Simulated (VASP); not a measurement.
A run of VASP 6.6.1 is set up as follows.

Contents of INCAR:

```
SYSTEM = InAs
PREC = Accurate ; ENCUT = 500
EDIFF = 1E-6 ; ISMEAR = -4
SIGMA = 0.1 ; LREAL = .FALSE.
LASPH = .TRUE. ; NELM = 120
ALGO = Normal ; ISIF = 2
LWAVE = .FALSE. ; LCHARG = .FALSE.
GGA = PE ; NBANDS = 16
GGA_COMPAT = .FALSE.
```

Contents of KPOINTS:

```
regular mesh
0
G
  6 6 6
  0 0 0
```

POSCAR

```
InAs
1.0
    0.0000000000      3.0240000793      3.0240000793
    3.0240000793      0.0000000000      3.0240000793
    3.0240000793      3.0240000793      0.0000000000
In As
1 1
Direct
    0.0000000000      0.0000000000      0.0000000000
    0.7500000000      0.7500000000      0.7500000000
```

Potentials or basis: VASP PAW PBE potentials, release 64 (In_d, As).

Command:

```sh
$ cat potpaw_PBE.64/In_d/POTCAR potpaw_PBE.64/As/POTCAR > POTCAR
$ mpirun -np 1 vasp_std > vasp.out
```

(1) Estimate the pressure.

(2) What does it give for the band gap on the k mesh?

Answers

(1) 4.0 GPa.

(2) zero (filled and empty bands touch).

Caveat: the cell stands under pressure; semilocal functionals underestimate gaps, and a narrow one can read as zero; spin-orbit coupling is left out, which moves the levels of the heavy elements; tetrahedron occupations give inexact forces and stress in metals.

Cost: the PBE single point behind this (2 atoms in its input) took 7.4 s (wall time) on one MPI rank of Intel Xeon 8481C. The host was shared with other jobs.
